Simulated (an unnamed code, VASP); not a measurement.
## Two plane-wave programs on B2W

```
CELL_PARAMETERS angstrom
0.00000 2.69211 0.00000
2.69211 0.00000 0.00000
1.34605 1.34605 -3.30227
ATOMIC_POSITIONS crystal
W 0.00000 0.00000 0.00000
B 0.33300 0.33300 0.33400
B 0.66700 0.66700 0.66600
```

Alike in both runs: task relaxation of cell and atoms; functional PBE; k mesh 7 × 7 × 7; no spin polarisation.

|  | VASP | unnamed code |
| --- | --- | --- |
| version | VASP 6.6.1 | unnamed code |
| potentials or method | VASP PAW PBE potentials, release 64 (W_sv, B) | PAW plane waves |
| plane-wave cutoff (eV) | 500 | 420 |
| occupations | methfessel-paxton of order 1, width 0.0439 eV | cold, width 0.0439 eV |
| valence electrons in the cell | 20 | 20 |

The unnamed code gave:

- gap on the k mesh at the Fermi level, each at its own relaxed structure (eV): none
- relaxed volume (Å³/atom): 9.50
- relaxed length of the cell vector where the two differ most in proportion (Å): 2.755

**Question.** Which values does VASP return?

**Answer.** gap on the k mesh at the Fermi level, each at its own relaxed structure (eV): none; relaxed volume (Å³/atom): 9.52; relaxed length of the cell vector where the two differ most in proportion (Å): 2.757.

A gap of «none» marks a metal or a gap that the smearing closes.

The k mesh is coarse, so the values compare programs but aren't converged. Spin-orbit coupling is off throughout. Noted on VASP's run: the volume moved by over 15 %.

Cost of the runs:

- unnamed code: 15 s of wall time on 1 thread of an Arm Neoverse V1, started by `dft run input.yaml --threads 1 --pin off --max-ram 2560MiB --backend cpu --events-out ev --progress --plain --runs-dir out`.

Each run was timed once on a shared host, so it is rough. The unnamed code's time covers its whole relaxation, of 12 steps. The unnamed code was a development build.
